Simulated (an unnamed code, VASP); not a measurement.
# KF: VASP beside the unnamed code

The input POSCAR:

```
KF
1.0
    3.3533906819      0.0000000000      0.0000000000
    0.0000000000      3.1788706815      0.0000000000
    0.0000000000      0.0000000000      3.1788706815
K F
1 1
Direct
    0.0000000000      0.0000000000      0.0000000000
    0.5000000000      0.5000000000      0.5000000000
```

The input INCAR.step1:

```
PREC = Accurate
ENCUT = 520
EDIFF = 1E-5
ISMEAR = 0
SIGMA = 0.01
LREAL = F
LASPH = T
NELM = 120
ALGO = Normal
ISIF = 2
LWAVE = T
NBANDS = 15
GGA = PE
GGA_COMPAT = F
```

File INCAR.step2:

```
PREC = Accurate
ENCUT = 520
EDIFF = 1E-6
ISMEAR = 0
SIGMA = 0.01
LREAL = F
LASPH = T
NELM = 120
ALGO = Normal
ISIF = 2
LWAVE = F
LCHARG = T
GGA = PE
LHFCALC = T
HFSCREEN = 0.2079
PRECFOCK = Normal
LELF = T
LVHAR = T
NBANDS = 15
ISTART = 1
GGA_COMPAT = F
```

The input KPOINTS:

```
regular mesh
0
Gamma
  6 6 6
```

Input for the unnamed code:

```yaml
crystal:
  lattice:
    - [3.3533906819, 0.0, 0.0]
    - [0.0, 3.1788706815, 0.0]
    - [0.0, 0.0, 3.1788706815]
  atoms:
    - { symbol: K, position: [0.0, 0.0, 0.0] }
    - { symbol: F, position: [0.5, 0.5, 0.5] }
kpoints:
  mp_grid: { grid: [6, 6, 6] }
  band_path:
    path:
      - [0.0, 0.0, 0.0]
      - [0.0, 0.5, 0.0]
      - [0.5, 0.5, 0.0]
      - [0.5, 0.5, 0.5]
      - [0.5, 0.0, 0.5]
    npoints: 1
hamiltonian:
  xc: hse06
scf:
  occupations: { method: fixed }
  n_extra_bands: 4
output:
  forces: true
  stress: true
  eigenvalues: true
```

Change from the starting cell: uniaxial x strain +5.5%.

Alike in both runs: task single point; functional HSE06; k mesh 6 × 6 × 6; no spin polarisation.

|  | VASP | unnamed code |
| --- | --- | --- |
| version | VASP 6.6.1 | unnamed code |
| potentials or method | VASP PAW PBE potentials, release 64 (K_sv, F) | plane waves, PAW |
| plane-wave cutoff (eV) | 520 | 420 |
| occupations | gaussian, width 0.01 eV | fixed |
| valence electrons in the cell | 16 | 16 |

```csv
,VASP,unnamed code,unnamed code less VASP
gap on the k mesh at the Fermi level (eV),8.39,8.40,+0.019
pressure (GPa),-0.4,-0.5,-0.06
"traceless stress, the component that is largest in VASP (GPa)",-3.21,-3.20,+0.004
```

The unnamed code's warnings: stress exchange threshold loose, stress scf threshold loose.

Cost of the runs:

|  | VASP | unnamed code |
| --- | --- | --- |
| wall time | not given | 16 s |
| run on | 1 core | 4 threads |
| processor | AMD EPYC 9R45 (Zen 5) | Arm Neoverse V1 |
| launch command | `mpirun -np 1 vasp_std > vasp.out` | `dft run input.yaml --threads 4 --pin off --max-ram 3686MiB --backend cpu --events-out ev --progress --plain --runs-dir out` |

Each time is that of a single run on a host shared with other jobs, which can slow it. A time includes anything else that the run computed. The unnamed code was a development build.
